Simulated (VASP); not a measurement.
# AlMo9 in VASP: single point with PBE

Aim: the single point of AlMo9 with PBE.

Program: VASP 6.6.1. These are calculated values, not measurements. Logs are shortened: lines on timing, memory, paths and dates and some standing lists are left out, and cuts for length are marked.

**1. The cell of the first run**

The cell holds a slab with vacuum, 10 atoms: a = 3.160 Å, b = 4.469 Å, c = 20.939 Å, α = 90.00°, β = 90.00°, γ = 90.00°.

**2. Single point, PBE**

INCAR reads:

```
SYSTEM = AlMo9
ALGO = Normal
DIPOL = 0.5 0.5 0.500
EDIFF = 1E-6
ENCUT = 400
GGA = PE
GGA_COMPAT = .False.
IDIPOL = 3
ISIF = 2
ISMEAR = 1
LASPH = .True.
LCHARG = .False.
LDIPOL = .True.
LREAL = .False.
LWAVE = .False.
NBANDS = 76
NELM = 120
NELMDL = -8
PREC = Accurate
SIGMA = 0.1
```

KPOINTS reads:

```
k-points
0
Gamma
  12 8 1
  0 0 0
```

POSCAR reads:

```
AlMo9
1.0
    1.8246583743      2.5804566554      0.0000000000
   -3.6493168370      2.5804566464      0.0000000000
    0.0000000000      0.0000000000     20.9389874167
Mo Al
9 1
Direct
    0.0000000000      0.0000000000      0.2914174198
    0.5000000000      0.5000000000      0.2899531435
    0.5000000000      1.0000000000      0.3920228346
    0.0000000000      0.5000000000      0.3935499127
    0.0000000000      1.0000000000      0.5009609190
    0.5000000000      0.5000000000      0.4988830432
    0.5000000000      0.0000000000      0.6026225619
    0.0000000000      0.5000000000      0.6115007192
    0.5000000000      0.5000000000      0.7084159380
    0.0000000000      1.0000000000      0.7106638637
```

Potentials or basis: VASP PAW PBE potentials, release 64 (Mo_sv, Al).

Launch:

```
cat potpaw_PBE.64/Mo_sv/POTCAR potpaw_PBE.64/Al/POTCAR > POTCAR
mpirun -np 1 vasp_std > vasp.out
```

OUTCAR:

```text
SYSTEM = AlMo9
   EDIFF = 1E-6
   ENCUT = 400
   GGA = PE
   ISIF = 2
   ISMEAR = 1
   LASPH = .True.
   LREAL = .False.
   NELM = 120
   NELMDL = -8
   PREC = Accurate

 ion  position               nearest neighbor table
   1  0.000  0.000  0.291-   3 2.63   3 2.63   2 2.74   2 2.74   2 2.74   2 2.74   4 3.09   4 3.09

   2  0.500  0.500  0.290-   4 2.68   4 2.68   1 2.74   1 2.74   1 2.74   1 2.74   3 3.09   3 3.09

   3  0.500  0.000  0.392-   1 2.63   1 2.63   4 2.74   4 2.74   4 2.74   4 2.74   5 2.77   5 2.77
                             2 3.09   2 3.09   6 3.16   6 3.16
   4  0.000  0.500  0.394-   2 2.68   2 2.68   6 2.71   6 2.71   3 2.74   3 2.74   3 2.74   3 2.74
                             1 3.09   1 3.09   5 3.17   5 3.17
   5  0.000  0.000  0.501-   7 2.65   7 2.65   6 2.74   6 2.74   6 2.74   6 2.74   3 2.77   3 2.77
                             4 3.17   4 3.17   8 3.22   8 3.22
   6  0.500  0.500  0.499-   4 2.71   4 2.71   5 2.74   5 2.74   5 2.74   5 2.74   8 2.84   8 2.84
                             7 3.12   7 3.12   3 3.16   3 3.16
   7  0.500  0.000  0.603-   5 2.65   5 2.65   8 2.74   8 2.74   8 2.74   8 2.74  10 2.76  10 2.76
                             6 3.12   6 3.12   9 3.15   9 3.15
   8  0.000  0.500  0.612-   9 2.57   9 2.57   7 2.74   7 2.74   7 2.74   7 2.74   6 2.84   6 2.84
                            10 3.05  10 3.05   5 3.22   5 3.22
   9  0.500  0.500  0.708-   8 2.57   8 2.57  10 2.74  10 2.74  10 2.74  10 2.74   7 3.15   7 3.15

  10  0.000  0.000  0.711-   9 2.74   9 2.74   9 2.74   9 2.74   7 2.76   7 2.76   8 3.05   8 3.05

  LATTYP: Found a simple orthorhombic cell.
 ALAT       =     3.1604010399
 B/A-ratio  =     1.4142135770
 C/A-ratio  =     6.6254209994

  Lattice vectors:

 A1 = (   1.8246583743,   2.5804566554,   0.0000000000)
 A2 = (  -3.6493168370,   2.5804566464,   0.0000000000)
 A3 = (   0.0000000000,   0.0000000000,  20.9389874167)

Analysis of symmetry for initial positions (statically):
=====================================================================
 Subroutine PRICEL returns:
 Original cell was already a primitive cell.

 Routine SETGRP: Setting up the symmetry group for a
 simple orthorhombic supercell.

 Subroutine GETGRP returns: Found  4 space group operations
 (whereof  4 operations were pure point group operations)
 out of a pool of  8 trial point group operations.

The static configuration has the point symmetry C_2v.

Analysis of symmetry for dynamics (positions and initial velocities):
=====================================================================
 Subroutine PRICEL returns:
 Original cell was already a primitive cell.

 Routine SETGRP: Setting up the symmetry group for a
 simple orthorhombic supercell.

 Subroutine GETGRP returns: Found  4 space group operations
 (whereof  4 operations were pure point group operations)
 out of a pool of  8 trial point group operations.

The dynamic configuration has the point symmetry C_2v.

 Subroutine INISYM returns: Found  4 space group operations
 (whereof  4 operations are pure point group operations),
 and found     1 'primitive' translations

----------------------------------------------------------------------------------------

                                     Primitive cell

  volume of cell :     295.7706

  direct lattice vectors                    reciprocal lattice vectors
     1.824658374  2.580456655  0.000000000     0.182682595  0.258352207  0.000000000
    -3.649316837  2.580456646  0.000000000    -0.182682596  0.129176101  0.000000000
     0.000000000  0.000000000 20.938987417     0.000000000  0.000000000  0.047757801

  length of vectors
     3.160401040  4.469482060 20.938987417     0.316415539  0.223739571  0.047757801

  position of ions in fractional coordinates (direct lattice)
     0.000000000  0.000000000  0.291417420
     0.500000000  0.500000000  0.289953144
     0.500000000  0.000000000  0.392022835
     0.000000000  0.500000000  0.393549913
     0.000000000  0.000000000  0.500960919
     0.500000000  0.500000000  0.498883043
     0.500000000  0.000000000  0.602622562
     0.000000000  0.500000000  0.611500719
     0.500000000  0.500000000  0.708415938
     0.000000000  0.000000000  0.710663864

  ion indices of the primitive-cell ions
   primitive index   ion index
                 1           1
[... 24 lines left out ...]

  Length of vectors
     0.026367962  0.027967446  0.047757801

  Shift w.r.t. Gamma in fractional coordinates (k-lattice)
     0.000000000  0.000000000  0.000000000

 Subroutine IBZKPT returns following result:
 ===========================================

 Found     35 irreducible k-points:

 Following reciprocal coordinates:
            Coordinates               Weight
  0.000000  0.000000  0.000000      1.000000
  0.083333 -0.000000  0.000000      2.000000
  0.166667  0.000000  0.000000      2.000000
  0.250000  0.000000  0.000000      2.000000
  0.333333  0.000000  0.000000      2.000000
  0.416667  0.000000  0.000000      2.000000
[... 16 lines left out ...]
  0.083333  0.375000  0.000000      4.000000
  0.166667  0.375000  0.000000      4.000000
 [... further k-points ...]
   k-points           NKPTS =     35   k-points in BZ     NKDIM =     35   number of bands    NBANDS=     76
   number of dos      NEDOS =    301   number of ions     NIONS =     10
   total plane-waves  NPLWV = 100800
   dimension x,y,z NGX =    24 NGY =   30 NGZ =  140
   dimension x,y,z NGXF=    48 NGYF=   60 NGZF=  280
   ions per type =               9   1
   NGX,Y,Z   is equivalent  to a cutoff of  12.62, 11.16, 11.12 a.u.
   NGXF,Y,Z  is equivalent  to a cutoff of  25.25, 22.32, 22.23 a.u.
 SYSTEM =  AlMo9
   PREC   = accura    normal or accurate (medium, high low for compatibility)
   ISTART =      0    job   : 0-new  1-cont  2-samecut
   ICHARG =      2    charge: 1-file 2-atom 10-const
   ISPIN  =      1    spin polarized calculation?
   LNONCOLLINEAR =      F non collinear calculations
   LSORBIT =      F    spin-orbit coupling
   LASPH  =      T    aspherical Exc in radial PAW
   ENCUT  =  400.0 eV  29.40 Ry    5.42 a.u.   5.15  7.29 34.15*2*pi/ulx,y,z
   NELM   =    120;   NELMIN=  2; NELMDL= -8     # of ELM steps
   EDIFF  = 0.1E-05   stopping-criterion for ELM
   LREAL  =      F    real-space projection
   EDIFFG = 0.1E-04   stopping-criterion for IOM
   NSW    =      0    number of steps for IOM
   IBRION =     -1    ionic relax: 0-MD 1-quasi-New 2-CG
   NFREE  =      0    steps in history (QN), initial steepest desc. (CG)
   ISIF   =      2    stress and relaxation
   ISYM   =      2    0-nonsym 1-usesym 2-fastsym
   POTIM  = 0.5000    time-step for ionic-motion
   TEBEG  =    0.0;   TEEND  =   0.0 temperature during run
   PSTRESS=    0.0 pullay stress
   NELECT =     129.0000    total number of electrons
   NUPDOWN=      -1.0000    fix difference up-down
   EMIN   =  10.00;   EMAX   =-10.00  energy-range for DOS
   EFERMI =   0.00;   METHOD = LEGACY
   ISMEAR =     1;   SIGMA  =   0.10  broadening in eV -4-tet -1-fermi 0-gaus
   EFERMI_NEDOS =   21; number of points for ismear=-14 and -15
   IALGO  =     38    algorithm
   IMIX   =      4    mixing-type and parameters
     AMIX     =   0.40;   BMIX     =  1.00
     AMIX_MAG =   1.60;   BMIX_MAG =  1.00
  volume/ion in A,a.u.               =      29.58       199.60
  Fermi-wavevector in a.u.,A,eV,Ry     =   1.241518  2.346129 20.971573  1.541367
  Thomas-Fermi vector in A             =   2.375912
   LORBIT       =      0    0 simple, 1 ext, 2 COOP (PROOUT), +10 PAW based schemes
   GGA     = PE    functional components
   LHFCALC =     F    Hartree Fock is set to
   AEXX    =    0.0000 exact exchange contribution
   IVDW    =     0    specifies the selected vdW correction
   LEPSILON=     F    determine dielectric tensor
   LRPA    =     F    only Hartree local field effects (RPA)
 non-spin polarized calculation
 Methfessel and Paxton  Order N= 1 SIGMA  =   0.10
  energy-cutoff  :      400.00
  volume of cell :      295.77
 maximum number of plane-waves:      5424
 NGX is ok and might be reduce to    24
   NGX = 11   NGY = 15   NGZ = 69

 dipolmoment           0.000000      0.000000      0.068403 electrons x Angstroem

 number of electron     128.9999996 magnetization

 dipolmoment           0.000000      0.000000     -0.018605 electrons x Angstroem

 Free energy of the ion-electron system (eV)
  ---------------------------------------------------
  ext. energy  EPLUGINS =         0.00000000
  ---------------------------------------------------
  free energy    TOTEN  =       -98.26854778 eV

  energy without entropy =      -98.26850722  energy(sigma->0) =      -98.26853426

 E-fermi :   4.3238     XC(G=0):  -7.8632

 val. band max:        4.3209970608   @ k =   0.2500   0.3750   0.0000
 cond. band min:       4.3251273206   @ k =   0.0000   0.3750   0.0000
 fundamental gap:      0.0041302598
 Fermi energy:         4.3237891475

 k-point     1 :       0.0000    0.0000    0.0000
  band No.  band energies     occupation
      1     -56.8762      2.00000
      2     -56.7035      2.00000
      3     -56.6377      2.00000
      4     -56.6151      2.00000
      5     -56.5810      2.00000
      6     -56.4704      2.00000
[... 1885 lines left out ...]
     75       5.7155     -0.00000
     76       5.7707     -0.00000

 [... further k-points ...]

------------------------ aborting loop because EDIFF is reached ----------------------------------------

 vacuum level on the upper side and lower side of the slab       (xc-potential included)        -0.460        -0.259

  FORCE on cell =-STRESS in cart. coord.  units (eV):
  Direction    XX          YY          ZZ          XY          YZ          ZX
  --------------------------------------------------------------------------------------
  -------------------------------------------------------------------------------------
  Total       -4.9654586     -4.7249273     -0.4530145      0.3401626      0.0000000      0.0000000
  in kB      -26.8976832    -25.5947353     -2.4539606      1.8426465      0.0000000      0.0000000
  external PRESSURE =     -18.3154597 kB  Pullay stress =       0.0000000 kB

 VOLUME and BASIS-vectors are now :
 -----------------------------------------------------------------------------
  energy-cutoff  :      400.00
  volume of cell :      295.77
      direct lattice vectors                 reciprocal lattice vectors
     1.824658374  2.580456655  0.000000000     0.182682595  0.258352207  0.000000000
    -3.649316837  2.580456646  0.000000000    -0.182682596  0.129176101  0.000000000
     0.000000000  0.000000000 20.938987417     0.000000000  0.000000000  0.047757801

 POSITION                                       TOTAL-FORCE (eV/Angst)
 -----------------------------------------------------------------------------------
      0.00000      0.00000      6.10199         0.000000     -0.000000     -0.033674
     -0.91233      2.58046      6.07133         0.000000      0.000000     -0.029565
      0.91233      1.29023      8.20856        -0.000000      0.000000      0.005960
     -1.82466      1.29023      8.24054        -0.000000     -0.000000     -0.000079
      0.00000      0.00000     10.48961        -0.000000     -0.000000     -0.006479
     -0.91233      2.58046     10.44611        -0.000000     -0.000000      0.010110
      0.91233      1.29023     12.61831        -0.000000      0.000000      0.015188
     -1.82466      1.29023     12.80421        -0.000000     -0.000000     -0.008923
     -0.91233      2.58046     14.83351        -0.000000     -0.000000      0.040227
      0.00000      0.00000     14.88058        -0.000000     -0.000000      0.007235
 -----------------------------------------------------------------------------------
    total drift:                                0.000000      0.000000     -0.001231

  FREE ENERGIE OF THE ION-ELECTRON SYSTEM (eV)
  ---------------------------------------------------
  free  energy   TOTEN  =       -98.2685477849 eV

  energy  without entropy=      -98.2685072154  energy(sigma->0) =      -98.26853426

 vacuum level on the upper side and lower side of the slab         8.327         8.537
```

Run time: 18 min. Hardware: 1 thread of Intel Xeon Platinum 8375C at 2.90GHz (Ice Lake), shared host; peak memory 0.53 GiB.

What came out:

```
Free energy            : -98.2685 eV
Largest force          : 0.040 eV/Å
Band gap on the k mesh : zero (an odd number of electrons rules out a gap without spin polarisation)
```

Forces on the atoms (eV/Å):
```
Mo   0.000  0.000 -0.034
Mo   0.000  0.000 -0.030
Mo   0.000  0.000  0.006
Mo   0.000  0.000  0.000
Mo   0.000  0.000 -0.006
Mo   0.000  0.000  0.010
Mo   0.000  0.000  0.015
Mo   0.000  0.000 -0.009
Mo   0.000  0.000  0.040
Al   0.000  0.000  0.007
```

Levels at points of the mesh, in eV from the Fermi level:
```csv
k point,band 62,band 63,band 64,band 65,band 66,band 67,band 68,band 69
"(0.00, 0.00, 0.00)",-0.27,-0.05,0.38,0.48,0.72,0.87,1.05,1.25
"(0.50, 0.00, 0.00)",-1.16,-1.03,-0.79,-0.54,-0.14,0.42,0.76,1.01
"(0.00, 0.50, 0.00)",-0.61,-0.52,-0.40,-0.33,-0.25,0.01,0.09,0.28
"(0.50, 0.50, 0.00)",0.09,0.12,0.41,1.42,1.44,1.48,1.49,1.55
```
